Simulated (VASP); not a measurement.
# KNaHCl in VASP: notebook

The runs below take KNaHCl through single point, relaxation of cell and atoms, with PBE.

Everything below comes from runs of VASP 6.6.1. Logs are shortened: lines on timing, memory, paths and dates and some standing lists are left out, and cuts for length are marked.

## 1. The cell of the first run

The typed cell holds 8 atoms: a = 4.723 Å, b = 4.145 Å, c = 9.834 Å, α = 89.91°, β = 90.01°, γ = 90.00°.

## 2. Single point, PBE

INCAR

```
  ALGO = Normal
  EDIFF = 1E-6
  ENCUT = 520
  GGA = PE
  ISIF = 2
  ISMEAR = 0
  LASPH = T
  LCHARG = F
  LREAL = F
  LWAVE = F
  NBANDS = 34
  NELM = 60
  PREC = Accurate
  SIGMA = 0.1
```

KPOINTS

```
k-points
0
Gamma
  4 4 2
```

POSCAR

```
KNaHCl
1.0
    4.7227390090      0.0004169398      0.0006439604
   -0.0002448477      4.1448259144      0.0029293678
   -0.0033993418      0.0082404579      9.8335054236
K Na H Cl
2 2 2 2
Direct
    0.0000251793      0.5005885773      0.3300772128
    0.4999401465      0.9992772489      0.6699342770
    0.0000001632      0.4999928586      0.9377868713
    0.4999823850      0.0001084844      0.0621968112
    0.0000353454     -0.0002262067      0.0532106464
    0.4999652874      0.5005458170     -0.0532189861
    0.0000139464      0.4992523628      0.6543942333
    0.5000375467      0.0004608578      0.3456189340
```

Potentials or basis: VASP PAW PBE potentials, release 64 (K_sv, Na_pv, H, Cl).

Command:

```bash
cat potpaw_PBE.64/K_sv/POTCAR potpaw_PBE.64/Na_pv/POTCAR potpaw_PBE.64/H/POTCAR potpaw_PBE.64/Cl/POTCAR > POTCAR
mpirun -np 1 vasp_std > vasp.out
```

OUTCAR:

```text
EDIFF = 1E-6
   ENCUT = 520
   GGA = PE
   ISIF = 2
   ISMEAR = 0
   LASPH = T
   LREAL = F
   NELM = 60
   PREC = Accurate

 ion  position               nearest neighbor table
   1  0.000  0.501  0.330-   8 3.15   8 3.15   8 3.15   8 3.15   7 3.19
   2  0.500  0.999  0.670-   7 3.14   7 3.15   7 3.15   7 3.15   8 3.19
   3  0.000  0.500  0.938-
   4  0.500  0.000  0.062-
   5  0.000  1.000  0.053-
   6  0.500  0.501  0.947-
   7  0.000  0.499  0.654-   2 3.14   2 3.15   2 3.15   2 3.15   1 3.19
   8  0.500  0.000  0.346-   1 3.15   1 3.15   1 3.15   1 3.15   2 3.19

  LATTYP: Found a triclinic cell.
 ALAT       =    10.6654383304
 B/A-ratio  =     0.3886222796
 C/A-ratio  =     0.4428077801
 COS(alpha) =     0.0000293067
 COS(beta)  =     0.0002043288
 COS(gamma) =     0.3871980049

  Lattice vectors:

 A1 = (   0.0031544941,   4.1365854565,  -9.8305760558)
 A2 = (  -0.0002448477,   4.1448259144,   0.0029293678)
 A3 = (   4.7227390090,   0.0004169398,   0.0006439604)

Analysis of symmetry for initial positions (statically):
=====================================================================
 Subroutine PRICEL returns:
 Original cell was already a primitive cell.

 Routine SETGRP: Setting up the symmetry group for a
 triclinic supercell.

 Subroutine GETGRP returns: Found  1 space group operations
 (whereof  1 operations were pure point group operations)
 out of a pool of  2 trial point group operations.

The static configuration has the point symmetry C_1 .

Analysis of symmetry for dynamics (positions and initial velocities):
=====================================================================
 Subroutine PRICEL returns:
 Original cell was already a primitive cell.

 Routine SETGRP: Setting up the symmetry group for a
 triclinic supercell.

 Subroutine GETGRP returns: Found  1 space group operations
 (whereof  1 operations were pure point group operations)
 out of a pool of  2 trial point group operations.

The dynamic configuration has the point symmetry C_1 .

 Subroutine INISYM returns: Found  1 space group operations
 (whereof  1 operations are pure point group operations),
 and found     1 'primitive' translations

----------------------------------------------------------------------------------------

                                     Primitive cell

  volume of cell :     192.4901

  direct lattice vectors                    reciprocal lattice vectors
     4.722739009  0.000416940  0.000643960     0.211741522  0.000012457  0.000073186
    -0.000244848  4.144825914  0.002929368    -0.000021272  0.241264798 -0.000202187
    -0.003399342  0.008240458  9.833505424    -0.000013860 -0.000071873  0.101693191

  length of vectors
     4.722739071  4.144826957  9.833509464     0.211741535  0.241264884  0.101693217

  position of ions in fractional coordinates (direct lattice)
     0.000025179  0.500588577  0.330077213
     0.499940147  0.999277249  0.669934277
     0.000000163  0.499992859  0.937786871
     0.499982385  0.000108484  0.062196811
     0.000035345  0.999773793  0.053210646
     0.499965287  0.500545817  0.946781014
     0.000013946  0.499252363  0.654394233
     0.500037547  0.000460858  0.345618934

  ion indices of the primitive-cell ions
   primitive index   ion index
                 1           1
                 2           2
                 3           3
                 4           4
                 5           5
                 6           6
                 7           7
                 8           8

----------------------------------------------------------------------------------------

 KPOINTS: k-points

Automatic generation of k-mesh.
 Grid dimensions read from file:
 generate k-points for:    4    4    2

 Generating k-lattice:

  Cartesian coordinates                     Fractional coordinates (reciprocal lattice)
     0.052935381  0.000003114  0.000018297     0.250000000 -0.000000000 -0.000000000
    -0.000005318  0.060316200 -0.000050547     0.000000000  0.250000000  0.000000000
    -0.000006930 -0.000035936  0.050846595     0.000000000 -0.000000000  0.500000000

  Length of vectors
     0.052935384  0.060316221  0.050846609

  Shift w.r.t. Gamma in fractional coordinates (k-lattice)
     0.000000000  0.000000000  0.000000000

 Subroutine IBZKPT returns following result:
 ===========================================

 Found     20 irreducible k-points:

 Following reciprocal coordinates:
            Coordinates               Weight
  0.000000  0.000000  0.000000      1.000000
  0.250000  0.000000 -0.000000      2.000000
  0.500000  0.000000 -0.000000      1.000000
 -0.000000  0.250000  0.000000      2.000000
  0.250000  0.250000  0.000000      2.000000
  0.500000  0.250000 -0.000000      2.000000
[... 12 lines left out ...]
  0.250000  0.500000  0.500000      2.000000
  0.500000  0.500000  0.500000      1.000000
   k-points           NKPTS =     20   k-points in BZ     NKDIM =     20   number of bands    NBANDS=     34
   number of dos      NEDOS =    301   number of ions     NIONS =      8
   total plane-waves  NPLWV =  92160
   dimension x,y,z NGX =    36 NGY =   32 NGZ =   80
   dimension x,y,z NGXF=    72 NGYF=   64 NGZF=  160
   ions per type =               2   2   2   2
   NGX,Y,Z   is equivalent  to a cutoff of  12.67, 12.83, 13.52 a.u.
   NGXF,Y,Z  is equivalent  to a cutoff of  25.34, 25.67, 27.05 a.u.
 SYSTEM =  unknown system
   PREC   = accura    normal or accurate (medium, high low for compatibility)
   ISTART =      0    job   : 0-new  1-cont  2-samecut
   ICHARG =      2    charge: 1-file 2-atom 10-const
   ISPIN  =      1    spin polarized calculation?
   LNONCOLLINEAR =      F non collinear calculations
   LSORBIT =      F    spin-orbit coupling
   LASPH  =      T    aspherical Exc in radial PAW
   ENCUT  =  520.0 eV  38.22 Ry    6.18 a.u.   8.78  7.71 18.28*2*pi/ulx,y,z
   NELM   =     60;   NELMIN=  2; NELMDL= -5     # of ELM steps
   EDIFF  = 0.1E-05   stopping-criterion for ELM
   LREAL  =      F    real-space projection
   EDIFFG = 0.1E-04   stopping-criterion for IOM
   NSW    =      0    number of steps for IOM
   IBRION =     -1    ionic relax: 0-MD 1-quasi-New 2-CG
   NFREE  =      0    steps in history (QN), initial steepest desc. (CG)
   ISIF   =      2    stress and relaxation
   ISYM   =      2    0-nonsym 1-usesym 2-fastsym
   POTIM  = 0.5000    time-step for ionic-motion
   TEBEG  =    0.0;   TEEND  =   0.0 temperature during run
   PSTRESS=    0.0 pullay stress
   NELECT =      48.0000    total number of electrons
   NUPDOWN=      -1.0000    fix difference up-down
   EMIN   =  10.00;   EMAX   =-10.00  energy-range for DOS
   EFERMI =   0.00;   METHOD = LEGACY
   ISMEAR =     0;   SIGMA  =   0.10  broadening in eV -4-tet -1-fermi 0-gaus
   EFERMI_NEDOS =   21; number of points for ismear=-14 and -15
   IALGO  =     38    algorithm
   IMIX   =      4    mixing-type and parameters
     AMIX     =   0.40;   BMIX     =  1.00
     AMIX_MAG =   1.60;   BMIX_MAG =  1.00
  volume/ion in A,a.u.               =      24.06       162.37
  Fermi-wavevector in a.u.,A,eV,Ry     =   1.030431  1.947233 14.446517  1.061789
  Thomas-Fermi vector in A             =   2.164529
   LORBIT       =      0    0 simple, 1 ext, 2 COOP (PROOUT), +10 PAW based schemes
   GGA     = PE    functional components
   LHFCALC =     F    Hartree Fock is set to
   AEXX    =    0.0000 exact exchange contribution
   IVDW    =     0    specifies the selected vdW correction
   LEPSILON=     F    determine dielectric tensor
   LRPA    =     F    only Hartree local field effects (RPA)
 non-spin polarized calculation
 Gauss-broadening in eV      SIGMA  =   0.10
  energy-cutoff  :      520.00
  volume of cell :      192.49
 maximum number of plane-waves:      5219
   NGX = 17   NGY = 15   NGZ = 37

 number of electron      48.0000019 magnetization

 Free energy of the ion-electron system (eV)
  ---------------------------------------------------
  ext. energy  EPLUGINS =         0.00000000
  ---------------------------------------------------
  free energy    TOTEN  =       -23.41056490 eV

  energy without entropy =      -23.41056490  energy(sigma->0) =      -23.41056490

 E-fermi :   0.1831     XC(G=0):  -7.3788

 val. band max:       -0.2381899763   @ k =   0.0000   0.0000   0.0000
 cond. band min:       2.8396645124   @ k =   0.0000  -0.0000   0.5000
 fundamental gap:      3.0778544886
 Fermi energy:         0.1830722243

 k-point     1 :       0.0000    0.0000    0.0000
  band No.  band energies     occupation
      1     -29.7825      2.00000
      2     -29.7779      2.00000
      3     -22.7950      2.00000
      4     -22.7908      2.00000
      5     -22.7747      2.00000
      6     -22.7597      2.00000
[... 26 lines left out ...]
     33       7.1033      0.00000
     34       7.1944      0.00000

 k-point     2 :       0.2500    0.0000   -0.0000
  band No.  band energies     occupation
      1     -29.7809      2.00000
      2     -29.7776      2.00000
      3     -22.7959      2.00000
      4     -22.7943      2.00000
      5     -22.7699      2.00000
      6     -22.7514      2.00000
[... 26 lines left out ...]
     33       6.9077      0.00000
     34       7.1106      0.00000

 k-point     3 :       0.5000    0.0000   -0.0000
  band No.  band energies     occupation
      1     -29.7783      2.00000
      2     -29.7782      2.00000
      3     -22.7970      2.00000
      4     -22.7969      2.00000
      5     -22.7584      2.00000
      6     -22.7583      2.00000
[... 26 lines left out ...]
     33       7.6550      0.00000
     34       7.6556      0.00000
[... 556 lines left out ...]
 k-point    19 :       0.2500    0.5000    0.5000
  band No.  band energies     occupation
      1     -29.7717      2.00000
      2     -29.7716      2.00000
      3     -22.7956      2.00000
      4     -22.7954      2.00000
      5     -22.7722      2.00000
      6     -22.7720      2.00000
[... 26 lines left out ...]
     33       7.5558      0.00000
     34       7.5624      0.00000

 k-point    20 :       0.5000    0.5000    0.5000
  band No.  band energies     occupation
      1     -29.7709      2.00000
      2     -29.7709      2.00000
      3     -22.7919      2.00000
      4     -22.7918      2.00000
      5     -22.7824      2.00000
      6     -22.7823      2.00000
[... 26 lines left out ...]
     33       7.1197      0.00000
     34       7.1198      0.00000

------------------------ aborting loop because EDIFF is reached ----------------------------------------

  FORCE on cell =-STRESS in cart. coord.  units (eV):
  Direction    XX          YY          ZZ          XY          YZ          ZX
  --------------------------------------------------------------------------------------
  -------------------------------------------------------------------------------------
  Total        0.1145624      0.0732746      0.0027016     -0.0007142      0.0012840      0.0028386
  in kB        0.9535522      0.6098957      0.0224867     -0.0059442      0.0106871      0.0236265
  external PRESSURE =       0.5286449 kB  Pullay stress =       0.0000000 kB

 VOLUME and BASIS-vectors are now :
 -----------------------------------------------------------------------------
  energy-cutoff  :      520.00
  volume of cell :      192.49
      direct lattice vectors                 reciprocal lattice vectors
     4.722739009  0.000416940  0.000643960     0.211741522  0.000012457  0.000073186
    -0.000244848  4.144825914  0.002929368    -0.000021272  0.241264798 -0.000202187
    -0.003399342  0.008240458  9.833505424    -0.000013860 -0.000071873  0.101693191

 POSITION                                       TOTAL-FORCE (eV/Angst)
 -----------------------------------------------------------------------------------
     -0.00113      2.07757      3.24728        -0.000006     -0.000120     -0.007572
      2.35856      4.14756      6.59105         0.000633     -0.000686      0.007508
     -0.00331      2.08011      9.22320        -0.000262      0.000975     -0.009837
      2.36107      0.00117      0.61193         0.000360     -0.000317      0.010262
     -0.00026      4.14433      0.52618        -0.000437     -0.000728      0.001581
      2.35786      2.08269      9.31196         0.000380      0.000173     -0.001638
     -0.00228      2.07471      6.43645        -0.000625      0.000299      0.001050
      2.36037      0.00497      3.39897        -0.000042      0.000404     -0.001354
 -----------------------------------------------------------------------------------
    total drift:                                0.000031     -0.000038     -0.000004

  FREE ENERGIE OF THE ION-ELECTRON SYSTEM (eV)
  ---------------------------------------------------
  free  energy   TOTEN  =       -23.4105649023 eV

  energy  without entropy=      -23.4105649023  energy(sigma->0) =      -23.41056490
```

Wall time 98 s (1 thread of AMD EPYC 9R45 (Zen 5), shared host); peak memory 0.32 GiB.

What came out:

* Free energy: -23.4106 eV
* Pressure: 0.1 GPa
* Largest force: 0.010 eV/Å
* Band gap on the k mesh: 3.08 eV (least direct gap 3.14 eV)

Forces on the atoms (eV/Å):
```
K    0.000  0.000 -0.008
K    0.001 -0.001  0.008
Na   0.000  0.001 -0.010
Na   0.000  0.000  0.010
H    0.000 -0.001  0.002
H    0.000  0.000 -0.002
Cl  -0.001  0.000  0.001
Cl   0.000  0.000 -0.001
```

Levels at points of the mesh, in eV from the valence-band top:
```tsv
k point	band 22	band 23	band 24	band 25	band 26	band 27
(0.00, 0.00, 0.00)	-2.20	-2.09	0.00	3.79	3.86	4.77
(0.50, 0.00, 0.00)	-2.30	-1.23	-1.23	4.49	4.49	5.77
(0.00, 0.50, 0.00)	-2.64	-0.98	-0.98	4.22	4.22	5.78
(0.50, 0.50, 0.00)	-2.53	-0.74	-0.74	3.88	3.88	5.08
(0.00, 0.00, 0.50)	-2.09	-1.94	-0.06	3.08	4.59	5.24
(0.50, 0.00, 0.50)	-2.30	-1.23	-1.23	4.38	4.38	5.94
(0.00, 0.50, 0.50)	-2.64	-0.98	-0.98	4.17	4.17	5.82
(0.50, 0.50, 0.50)	-2.54	-0.73	-0.73	4.03	4.03	4.57
```

## 3. Relaxation of cell and atoms, PBE

INCAR

```
ALGO     = Normal         # electronic algorithm
EDIFF    = 1E-6           # SCF threshold, eV
EDIFFG   = -0.01          # ionic threshold
ENCUT    = 600            # plane-wave cutoff, eV
GGA      = PE             # functional
IBRION   = 2              # ionic algorithm
ISIF     = 3              # what is computed and relaxed
ISMEAR   = 0              # smearing method
LASPH    = T              # aspherical terms in the spheres
LCHARG   = F              # write CHGCAR
LREAL    = F              # projectors in reciprocal space
LWAVE    = F              # write WAVECAR
NELM     = 100            # most SCF steps
NSW      = 100            # ionic steps
PREC     = Accurate       # precision mode
SIGMA    = 0.02           # smearing width, eV
```

KPOINTS

```
k-points
0
Gamma
  6 6 4
```

POSCAR

```
KNaHCl
1.0
    4.1448269568      0.0000000000      0.0000000000
    0.0000000000      4.7227390713      0.0000000000
    0.0000000000      0.0000000000      9.8335094639
K Na H Cl
2 2 2 2
Direct
    0.0000000000      0.5000000000      0.8300714679
    0.5000000000      0.0000000000      0.1699285321
    0.0000000000      0.5000000000      0.4377811264
    0.5000000000      0.0000000000      0.5622188736
    0.5000000000      0.5000000000      0.5532049015
    0.0000000000      0.0000000000      0.4467950985
    0.0000000000      0.5000000000      0.1543884883
    0.5000000000      0.0000000000      0.8456115117
```

Potentials or basis: VASP PAW PBE potentials, release 64 (K_sv, Na_pv, H, Cl).

Command:

```bash
cat potpaw_PBE.64/K_sv/POTCAR potpaw_PBE.64/Na_pv/POTCAR potpaw_PBE.64/H/POTCAR potpaw_PBE.64/Cl/POTCAR > POTCAR
mpirun -np 1 vasp_std > vasp.out
```

Run time: 10 min. Hardware: 1 thread of Oxide Virtual Turin-like, shared host; peak memory 0.53 GiB.

It converged, with:

```yaml
Free_energy: -23.4124 eV
Relaxed_volume: 24.16 Å³/atom
Relaxed_cell: a = 4.151 Å, b = 4.733 Å, c = 9.840 Å, α = 90.00°, β = 90.00°, γ = 90.00°
Space_group_after_relaxing_to_0.1_Å: Pmmn (No. 59)
Energy_gained_by_relaxing: 0.0 meV/atom
Ionic_steps: 3
Pressure_after_relaxing: 0.0 GPa
Largest_force_after_relaxing: 0.008 eV/Å
Band_gap_on_the_k_mesh: 3.07 eV (least direct gap 3.13 eV)
```

Forces in eV/Å, atoms in the order of the input:
```
K    0.000  0.000 -0.004
K    0.000  0.000  0.004
Na   0.000  0.000 -0.008
Na   0.000  0.000  0.008
H    0.000  0.000 -0.001
H    0.000  0.000  0.001
Cl   0.000  0.000  0.001
Cl   0.000  0.000 -0.001
```

The path:
| step | energy change (eV) | largest force (eV/Å) | pressure (GPa) | volume (Å³) |
| --- | --- | --- | --- | --- |
| 1 | 0.0000 | 0.0097 | 0.09 | 192.49 |
| 2 | -0.0002 | 0.0089 | 0.04 | 192.87 |
| 3 | -0.0003 | 0.0076 | 0.00 | 193.31 |

Final structure:
```yaml
crystal:
  lattice:
    - [4.15107, 0.00000, 0.00000]
    - [0.00000, 4.73271, 0.00000]
    - [0.00000, 0.00000, 9.83963]
  atoms:
    - { symbol: K, position: [0.00000, 0.50000, 0.82999] }
    - { symbol: K, position: [0.50000, 0.00000, 0.17001] }
    - { symbol: Na, position: [0.00000, 0.50000, 0.43768] }
    - { symbol: Na, position: [0.50000, 0.00000, 0.56232] }
    - { symbol: H, position: [0.50000, 0.50000, 0.55322] }
    - { symbol: H, position: [0.00000, 0.00000, 0.44678] }
    - { symbol: Cl, position: [0.00000, 0.50000, 0.15440] }
    - { symbol: Cl, position: [0.50000, 0.00000, 0.84560] }
```

Levels at points of the mesh, in eV from the valence-band top:
```
           k point  band 22  band 23  band 24  band 25  band 26  band 27
(0.00, 0.00, 0.00)    -2.20    -2.08     0.00     3.78     3.85     4.77
(0.50, 0.00, 0.00)    -2.64    -0.98    -0.98     4.21     4.21     5.77
(0.00, 0.50, 0.00)    -2.29    -1.23    -1.23     4.48     4.48     5.76
(0.50, 0.50, 0.00)    -2.53    -0.74    -0.74     3.87     3.87     5.08
(0.00, 0.00, 0.50)    -2.08    -1.94    -0.06     3.07     4.59     5.23
(0.50, 0.00, 0.50)    -2.64    -0.97    -0.97     4.16     4.16     5.81
(0.00, 0.50, 0.50)    -2.29    -1.23    -1.23     4.37     4.37     5.93
(0.50, 0.50, 0.50)    -2.54    -0.72    -0.72     4.02     4.02     4.58
```

A k mesh can miss the band edges.
